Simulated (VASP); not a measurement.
# Sn3Se (Pm-3m) in VASP: single point with LDA

Aim: the single point of Sn3Se with LDA.

Everything below comes from runs of VASP 6.6.1. Logs are shortened: lines on timing, memory, paths and dates and some standing lists are left out, and cuts for length are marked.

## (1) The cell of the first run

The structure is cubic, space group Pm-3m (No. 221). The conventional cell has a = 4.619 Å, b = 4.619 Å, c = 4.619 Å, α = 90.00°, β = 90.00°, γ = 90.00°. Within 4.3 Å of Se (site symmetry m-3m) lie 12 Sn at 3.27 Å. Within 4.3 Å of Sn (site symmetry 4/mmm) lie 4 Se at 3.27 Å and 8 Sn at 3.27 Å.

## (2) Single point, LDA

Input file INCAR:

```
SYSTEM = Sn3Se
PREC = Accurate
ENCUT = 500
EDIFF = 1E-6
ISMEAR = 1
SIGMA = 0.05
LREAL = .False.
LASPH = .True.
NELM = 120
ALGO = Normal
ISIF = 2
LWAVE = .False.
LCHARG = .True.
GGA = CA
LELF = .True.
LVHAR = .True.
NBANDS = 32
GGA_COMPAT = .False.
```

Input file KPOINTS:

```
regular mesh
0
Gamma
  6 6 6
  0 0 0
```

Input file POSCAR:

```
Sn3Se
1.0
    4.6191303231      0.0000000000      0.0000000000
    0.0000000000      4.6191303231      0.0000000000
    0.0000000000      0.0000000000      4.6191303231
Se Sn
1 3
Direct
    0.0000000000      0.0000000000      0.0000000000
    0.0000000000      0.5000000000      0.5000000000
    0.5000000000      0.0000000000      0.5000000000
    0.5000000000      0.5000000000      0.0000000000
```

Potentials or basis: VASP PAW LDA potentials, release 64 (Se, Sn_d).

Started as:

```sh
$ cat potpaw_LDA.64/Se/POTCAR potpaw_LDA.64/Sn_d/POTCAR > POTCAR
$ mpirun -np 1 vasp_std > vasp.out
```

OUTCAR:

```text
SYSTEM = Sn3Se
   PREC = Accurate
   ENCUT = 500
   EDIFF = 1E-6
   ISMEAR = 1
   LREAL = .False.
   LASPH = .True.
   NELM = 120
   ISIF = 2
   GGA = CA

 ion  position               nearest neighbor table
   1  0.000  0.000  0.000-   2 3.27   3 3.27   4 3.27   2 3.27   3 3.27   2 3.27   4 3.27   2 3.27
                             3 3.27   4 3.27   3 3.27   4 3.27
   2  0.000  0.500  0.500-   1 3.27   3 3.27   4 3.27   1 3.27   4 3.27   1 3.27   3 3.27   1 3.27
                             3 3.27   4 3.27   4 3.27   3 3.27
   3  0.500  0.000  0.500-   1 3.27   2 3.27   4 3.27   1 3.27   4 3.27   2 3.27   4 3.27   4 3.27
                             1 3.27   2 3.27   1 3.27   2 3.27
   4  0.500  0.500  0.000-   1 3.27   2 3.27   3 3.27   2 3.27   3 3.27   1 3.27   3 3.27   3 3.27
                             1 3.27   2 3.27   2 3.27   1 3.27

  LATTYP: Found a simple cubic cell.
 ALAT       =     4.6191303231

  Lattice vectors:

 A1 = (   4.6191303231,   0.0000000000,   0.0000000000)
 A2 = (   0.0000000000,   4.6191303231,   0.0000000000)
 A3 = (   0.0000000000,   0.0000000000,   4.6191303231)

Analysis of symmetry for initial positions (statically):
=====================================================================
 Subroutine PRICEL returns:
 Original cell was already a primitive cell.

 Routine SETGRP: Setting up the symmetry group for a
 simple cubic supercell.

 Subroutine GETGRP returns: Found 48 space group operations
 (whereof 48 operations were pure point group operations)
 out of a pool of 48 trial point group operations.

The static configuration has the point symmetry O_h .

Analysis of symmetry for dynamics (positions and initial velocities):
=====================================================================
 Subroutine PRICEL returns:
 Original cell was already a primitive cell.

 Routine SETGRP: Setting up the symmetry group for a
 simple cubic supercell.

 Subroutine GETGRP returns: Found 48 space group operations
 (whereof 48 operations were pure point group operations)
 out of a pool of 48 trial point group operations.

The dynamic configuration has the point symmetry O_h .

 Subroutine INISYM returns: Found 48 space group operations
 (whereof 48 operations are pure point group operations),
 and found     1 'primitive' translations

----------------------------------------------------------------------------------------

                                     Primitive cell

  volume of cell :      98.5555

  direct lattice vectors                    reciprocal lattice vectors
     4.619130323  0.000000000  0.000000000     0.216490969  0.000000000  0.000000000
     0.000000000  4.619130323  0.000000000     0.000000000  0.216490969  0.000000000
     0.000000000  0.000000000  4.619130323     0.000000000  0.000000000  0.216490969

  length of vectors
     4.619130323  4.619130323  4.619130323     0.216490969  0.216490969  0.216490969

  position of ions in fractional coordinates (direct lattice)
     0.000000000  0.000000000  0.000000000
     0.000000000  0.500000000  0.500000000
     0.500000000  0.000000000  0.500000000
     0.500000000  0.500000000  0.000000000

  ion indices of the primitive-cell ions
   primitive index   ion index
                 1           1
                 2           2
                 3           3
                 4           4

----------------------------------------------------------------------------------------

 KPOINTS: regular mesh

Automatic generation of k-mesh.
 Grid dimensions read from file:
 generate k-points for:    6    6    6

 Generating k-lattice:

  Cartesian coordinates                     Fractional coordinates (reciprocal lattice)
     0.036081828  0.000000000  0.000000000     0.166666667  0.000000000  0.000000000
     0.000000000  0.036081828  0.000000000     0.000000000  0.166666667  0.000000000
     0.000000000  0.000000000  0.036081828     0.000000000  0.000000000  0.166666667

  Length of vectors
     0.036081828  0.036081828  0.036081828

  Shift w.r.t. Gamma in fractional coordinates (k-lattice)
     0.000000000  0.000000000  0.000000000

 Subroutine IBZKPT returns following result:
 ===========================================

 Found     20 irreducible k-points:

 Following reciprocal coordinates:
            Coordinates               Weight
  0.000000  0.000000  0.000000      1.000000
  0.166667  0.000000  0.000000      6.000000
  0.333333  0.000000  0.000000      6.000000
  0.500000  0.000000  0.000000      3.000000
  0.166667  0.166667  0.000000     12.000000
  0.333333  0.166667  0.000000     24.000000
[... 12 lines left out ...]
  0.500000  0.500000  0.333333      6.000000
  0.500000  0.500000  0.500000      1.000000
   k-points           NKPTS =     20   k-points in BZ     NKDIM =     20   number of bands    NBANDS=     32
   number of dos      NEDOS =    301   number of ions     NIONS =      4
   total plane-waves  NPLWV =  46656
   dimension x,y,z NGX =    36 NGY =   36 NGZ =   36
   dimension x,y,z NGXF=    72 NGYF=   72 NGZF=   72
   ions per type =               1   3
   NGX,Y,Z   is equivalent  to a cutoff of  12.96, 12.96, 12.96 a.u.
   NGXF,Y,Z  is equivalent  to a cutoff of  25.91, 25.91, 25.91 a.u.
 SYSTEM =  Sn3Se
   PREC   = accura    normal or accurate (medium, high low for compatibility)
   ISTART =      0    job   : 0-new  1-cont  2-samecut
   ICHARG =      2    charge: 1-file 2-atom 10-const
   ISPIN  =      1    spin polarized calculation?
   LNONCOLLINEAR =      F non collinear calculations
   LSORBIT =      F    spin-orbit coupling
   LASPH  =      T    aspherical Exc in radial PAW
   ENCUT  =  500.0 eV  36.75 Ry    6.06 a.u.   8.42  8.42  8.42*2*pi/ulx,y,z
   NELM   =    120;   NELMIN=  2; NELMDL= -5     # of ELM steps
   EDIFF  = 0.1E-05   stopping-criterion for ELM
   LREAL  =      F    real-space projection
   EDIFFG = 0.1E-04   stopping-criterion for IOM
   NSW    =      0    number of steps for IOM
   IBRION =     -1    ionic relax: 0-MD 1-quasi-New 2-CG
   NFREE  =      0    steps in history (QN), initial steepest desc. (CG)
   ISIF   =      2    stress and relaxation
   ISYM   =      2    0-nonsym 1-usesym 2-fastsym
   POTIM  = 0.5000    time-step for ionic-motion
   TEBEG  =    0.0;   TEEND  =   0.0 temperature during run
   PSTRESS=    0.0 pullay stress
   NELECT =      48.0000    total number of electrons
   NUPDOWN=      -1.0000    fix difference up-down
   EMIN   =  10.00;   EMAX   =-10.00  energy-range for DOS
   EFERMI =   0.00;   METHOD = LEGACY
   ISMEAR =     1;   SIGMA  =   0.05  broadening in eV -4-tet -1-fermi 0-gaus
   EFERMI_NEDOS =   21; number of points for ismear=-14 and -15
   IALGO  =     38    algorithm
   IMIX   =      4    mixing-type and parameters
     AMIX     =   0.40;   BMIX     =  1.00
     AMIX_MAG =   1.60;   BMIX_MAG =  1.00
  volume/ion in A,a.u.               =      24.64       166.27
  Fermi-wavevector in a.u.,A,eV,Ry     =   1.288037  2.434037 22.572603  1.659039
  Thomas-Fermi vector in A             =   2.420015
   LORBIT       =      0    0 simple, 1 ext, 2 COOP (PROOUT), +10 PAW based schemes
   GGA     = CA    functional components
   LHFCALC =     F    Hartree Fock is set to
   AEXX    =    0.0000 exact exchange contribution
   IVDW    =     0    specifies the selected vdW correction
   LEPSILON=     F    determine dielectric tensor
   LRPA    =     F    only Hartree local field effects (RPA)
 non-spin polarized calculation
 Methfessel and Paxton  Order N= 1 SIGMA  =   0.05
  energy-cutoff  :      500.00
  volume of cell :       98.56
 maximum number of plane-waves:      2518
 NGX is ok and might be reduce to    36

 number of electron      47.9999999 magnetization

 Free energy of the ion-electron system (eV)
  ---------------------------------------------------
  ext. energy  EPLUGINS =         0.00000000
  ---------------------------------------------------
  free energy    TOTEN  =       -17.49605884 eV

  energy without entropy =      -17.49552339  energy(sigma->0) =      -17.49588035

 E-fermi :   7.9466     XC(G=0): -10.7769

 val. band max:        7.9355025234   @ k =   0.1667   0.1667   0.1667
 cond. band min:       7.9516291276   @ k =   0.5000   0.5000   0.0000
 fundamental gap:      0.0161266042
 Fermi energy:         7.9466495466

 k-point     1 :       0.0000    0.0000    0.0000
  band No.  band energies     occupation
      1     -13.7599      2.00000
      2     -13.7599      2.00000
      3     -13.7599      2.00000
      4     -13.7142      2.00000
      5     -13.7142      2.00000
      6     -13.7043      2.00000
[... 24 lines left out ...]
     31      13.6375      0.00000
     32      13.7727      0.00000

 k-point     2 :       0.1667    0.0000    0.0000
  band No.  band energies     occupation
      1     -13.7563      2.00000
      2     -13.7417      2.00000
      3     -13.7417      2.00000
      4     -13.7128      2.00000
      5     -13.7034      2.00000
      6     -13.6916      2.00000
[... 24 lines left out ...]
     31      13.9215      0.00000
     32      14.0918      0.00000

 k-point     3 :       0.3333    0.0000    0.0000
  band No.  band energies     occupation
      1     -13.7486      2.00000
      2     -13.7101      2.00000
      3     -13.6944      2.00000
      4     -13.6944      2.00000
      5     -13.6762      2.00000
      6     -13.6592      2.00000
[... 24 lines left out ...]
     31      12.8711      0.00000
     32      14.2200      0.00000

 k-point     4 :       0.5000    0.0000    0.0000
  band No.  band energies     occupation
      1     -13.7444      2.00000
      2     -13.7088      2.00000
      3     -13.6596      2.00000
      4     -13.6596      2.00000
      5     -13.6553      2.00000
      6     -13.6394      2.00000
[... 514 lines left out ...]
     31      13.5937      0.00000
     32      16.3958      0.00000

 k-point    19 :       0.5000    0.5000    0.3333
  band No.  band energies     occupation
      1     -13.7246      2.00000
      2     -13.7073      2.00000
      3     -13.7073      2.00000
      4     -13.6980      2.00000
      5     -13.6682      2.00000
      6     -13.6663      2.00000
[... 24 lines left out ...]
     31      14.2584      0.00000
     32      16.0174      0.00000

 k-point    20 :       0.5000    0.5000    0.5000
  band No.  band energies     occupation
      1     -13.7338      2.00000
      2     -13.7100      2.00000
      3     -13.7100      2.00000
      4     -13.7100      2.00000
      5     -13.6752      2.00000
      6     -13.6752      2.00000
[... 24 lines left out ...]
     31      14.4988      0.00000
     32      15.3811      0.00000

------------------------ aborting loop because EDIFF is reached ----------------------------------------

  FORCE on cell =-STRESS in cart. coord.  units (eV):
  Direction    XX          YY          ZZ          XY          YZ          ZX
  --------------------------------------------------------------------------------------
  -------------------------------------------------------------------------------------
  Total        0.0161933      0.0161933      0.0161933      0.0000000      0.0000000     -0.0000000
  in kB        0.2632474      0.2632474      0.2632474      0.0000000      0.0000000     -0.0000000
  external PRESSURE =       0.2632474 kB  Pullay stress =       0.0000000 kB

 VOLUME and BASIS-vectors are now :
 -----------------------------------------------------------------------------
  energy-cutoff  :      500.00
  volume of cell :       98.56
      direct lattice vectors                 reciprocal lattice vectors
     4.619130323  0.000000000  0.000000000     0.216490969  0.000000000  0.000000000
     0.000000000  4.619130323  0.000000000     0.000000000  0.216490969  0.000000000
     0.000000000  0.000000000  4.619130323     0.000000000  0.000000000  0.216490969

 POSITION                                       TOTAL-FORCE (eV/Angst)
 -----------------------------------------------------------------------------------
      0.00000      0.00000      0.00000         0.000000      0.000000      0.000000
      0.00000      2.30957      2.30957         0.000000      0.000000      0.000000
      2.30957      0.00000      2.30957         0.000000      0.000000      0.000000
      2.30957      2.30957      0.00000         0.000000      0.000000      0.000000
 -----------------------------------------------------------------------------------
    total drift:                                0.000000      0.000000      0.000000

  FREE ENERGIE OF THE ION-ELECTRON SYSTEM (eV)
  ---------------------------------------------------
  free  energy   TOTEN  =       -17.4960588363 eV

  energy  without entropy=      -17.4955233922  energy(sigma->0) =      -17.49588035
```

It took 35 s on 1 thread of Intel Xeon (Emerald Rapids), shared host; peak memory 0.2 GiB.

What came out:

- Free energy: -17.4961 eV
- Pressure: 0.0 GPa
- Band gap on the k mesh: zero (bands 24 and 25 overlap by 2.53 eV)

Caveat: spin-orbit coupling is left out, which moves the levels of the heavy elements.
